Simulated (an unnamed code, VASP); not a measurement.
SnSe: VASP beside the unnamed code

```xyz
4
Lattice="4.1343 0.0000 0.0000 0.0000 4.1343 0.0000 0.0000 0.0000 6.2271" Properties=species:S:1:pos:R:3 pbc="T T T"
Sn    2.0672    0.0000    1.7440
Sn    0.0000    2.0672    4.4831
Se    2.0672    0.0000    4.6699
Se    0.0000    2.0672    1.5572
```

Alike in both runs: task single point; functional PBE; dispersion D3(BJ); k mesh 8 × 8 × 6; occupations gaussian, width 0.03 eV; no spin polarisation.

```csv
,VASP,unnamed code
version,VASP 6.6.1,unnamed code
potentials or method,"VASP PAW PBE potentials, release 64 (Sn_d, Se)","scalar-relativistic, plane waves, PAW"
plane-wave cutoff (eV),520,420
valence electrons in the cell,40,60
```

```tsv
	VASP	unnamed code	unnamed code less VASP
gap on the k mesh at the Fermi level (eV)	0.21	0.22	+0.004
least direct gap on the mesh (eV)	0.34	0.34	+0.001
pressure (GPa)	1.2	1.2	-0.01
traceless stress, the component that is largest in VASP (GPa)	-4.48	-4.48	+0.004
rms of the force components (eV/Å)	0.094	0.093	-0.0010
```

Atom by atom the forces differ by 0.004 eV/Å (rms over components). VASP's potentials hold 40 valence electrons a cell and the unnamed code's 60, so a difference there can come from the potentials and not from the codes.

Run times:

|  | VASP | unnamed code |
| --- | --- | --- |
| wall time | not given | 14 s |
| run on | 1 core | 1 thread |
| processor | Intel Xeon 6975P-C (Granite Rapids) | Arm Neoverse V1 |
| launch command | `mpirun -np 1 vasp_std > vasp.out` | `dft run input.yaml --threads 1 --pin off --max-ram 2048MiB --backend cpu --events-out ev --progress --plain --runs-dir out` |

Each time is that of a single run on a host shared with other jobs, which can slow it. A run may also have computed things that aren't shown. The unnamed code was a development build. These times show the scale of the cost.
